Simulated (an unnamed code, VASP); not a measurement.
## SnO: VASP beside the unnamed code

```xyz
4
Lattice="3.7672 0.0000 0.0000 0.0000 3.7672 0.0000 0.0000 0.0000 4.6604" Properties=species:S:1:pos:R:3 pbc="T T T"
Sn    1.8836    0.0000    1.1444
Sn    0.0000    1.8836    3.5159
O     0.0000    0.0000    0.0000
O     1.8836    1.8836    0.0000
```

Alike in both runs: functional LDA; k mesh 12 × 12 × 10; occupations gaussian, width 0.1 eV; no spin polarisation.

The unnamed code relaxed the structure, and its values are those at the end. VASP's run is a single point on that final structure, the one shown.

|  | VASP | unnamed code |
| --- | --- | --- |
| version | VASP 6.6.1 | unnamed code |
| potentials or method | VASP PAW LDA potentials, release 64 (Sn_d, O) | scalar-relativistic, plane waves, PAW |
| plane-wave cutoff (eV) | 520 | 420 |
| valence electrons in the cell | 40 | 40 |

|  | VASP | unnamed code | unnamed code less VASP |
| --- | --- | --- | --- |
| gap on the k mesh at the Fermi level (eV) | none | none | - |
| pressure (GPa) | 0.3 | 0.0 | -0.35 |
| rms of the force components (eV/Å) | 0.047 | 0.001 | -0.0467 |

LDA's correlation is that of Perdew and Zunger in VASP and of Perdew and Wang (1992) in the unnamed code. A gap of «none» marks a metal or a gap that the smearing closes.

How long it took:

|  | VASP | unnamed code |
| --- | --- | --- |
| wall time | not given | 47 s |
| run on | 1 core | 2 threads |
| processor | Intel Xeon Platinum 8375C (Ice Lake) | Intel Xeon 6975P-C (Granite Rapids) |
| launch command | `mpirun -np 1 vasp_std > vasp.out` | `dft run input.yaml --threads 2 --pin off --max-ram 5120MiB --backend cpu --events-out ev --progress --plain --runs-dir out` |

Each time is that of a single run on a shared host, so it is rough. The unnamed code's time covers its whole relaxation, of 8 steps. The unnamed code was a development build.
